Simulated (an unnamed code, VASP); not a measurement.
# CuO: VASP beside the unnamed code

```
CELL_PARAMETERS angstrom
2.34185 -1.71130 0.00000
2.34185 1.71130 0.00000
-0.85003 0.00000 5.05787
ATOMIC_POSITIONS crystal
Cu 0.50000 0.00000 0.50000
Cu 0.00000 0.50000 0.00000
O 0.41840 0.58160 0.75000
O 0.58160 0.41840 0.25000
```

Alike in both runs: functional LDA; k mesh 10 × 10 × 5; occupations fermi-dirac, width 0.05 eV; no spin polarisation.

```csv
,VASP,unnamed code
version,VASP 6.6.1,unnamed code
potentials or method,"VASP PAW LDA potentials, release 64 (Cu_sv_GW, O)",unnamed-code PAW
plane-wave cutoff (eV),820,420
valence electrons in the cell,50,50
task,single point,band structure
```

The unnamed code gave:

```
gap on the k mesh at the Fermi level (eV)                     : none
pressure (GPa)                                                : -9.6
traceless stress, the component that is largest in VASP (GPa) : 3.97
rms of the force components (eV/Å)                            : 0.193
```

Q: Estimate VASP's values.

A: gap on the k mesh at the Fermi level (eV): none; pressure (GPa): -9.9; traceless stress, the component that is largest in VASP (GPa): 3.73; rms of the force components (eV/Å): 0.182.

LDA's correlation is that of Perdew and Zunger in VASP and of Perdew and Wang (1992) in the unnamed code. Atom by atom the forces differ by 0.011 eV/Å (rms over components). A gap of «none» marks a metal or a gap that the smearing closes.

Time and hardware:

- unnamed code: 9.4 s of wall time on 2 threads of an Arm Neoverse V1, started by `dft run input.yaml --threads 2 --pin off --max-ram 5632MiB --backend cpu --events-out ev --progress --plain --runs-dir out`.

Each run was timed once on a host shared with other jobs, which can slow it. A run may also have computed things that aren't shown. The unnamed code was a development build.
